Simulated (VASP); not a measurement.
Input of a VASP 6.6.1 run:

File INCAR:

```
ALGO = Normal ; EDIFF = 1E-6
ENCUT = 600 ; GGA = CA
GGA_COMPAT = F ; ISIF = 2
ISMEAR = 0 ; LASPH = T
LCHARG = F ; LDAU = T
LDAUJ = 0 0 ; LDAUL = 2 -1
LDAUPRINT = 1 ; LDAUTYPE = 2
LDAUU = 4 0 ; LMAXMIX = 4
LREAL = F ; LWAVE = F
NBANDS = 32 ; NELM = 200
PREC = Accurate ; SIGMA = 0.05
```

KPOINTS

```
k-points
0
Gamma
  8 8 8
```

POSCAR

```
NiO
1.0
    0.0000000000      2.0913095100      2.0913095100
    2.0913095100      0.0000000000      2.0913095100
    4.1826190200      4.1826190200      0.0000000000
Ni O
2 2
Direct
    0.0000000000      0.0000000000      0.0000000000
    0.0000000000      0.0000000000      0.5000000000
    0.5000000000      0.5000000000      0.2500000000
    0.5000000000      0.5000000000      0.7500000000
```

Potentials or basis: VASP PAW LDA potentials, release 64 (Ni_sv_GW, O).

Launch:

```sh
$ cat potpaw_LDA.64/Ni_sv_GW/POTCAR potpaw_LDA.64/O/POTCAR > POTCAR
$ mpirun -np 1 vasp_std > vasp.out
```

(1) What does it give for the pressure?

(2) Predict the band gap on the k mesh.

Results:

(1) -23.6 GPa.

(2) zero (band 24 reaches 6.59 eV, above the bottom of band 25 at 6.11 eV).

Caveat: the run has no spin polarisation; U without spin polarisation on a metal has little footing.

Time and hardware: the LDA+U single point behind this (4 atoms in its input) took 66 s (wall time) on one MPI rank of Intel Xeon Platinum 8488C (Sapphire Rapids). The host was shared with other jobs.
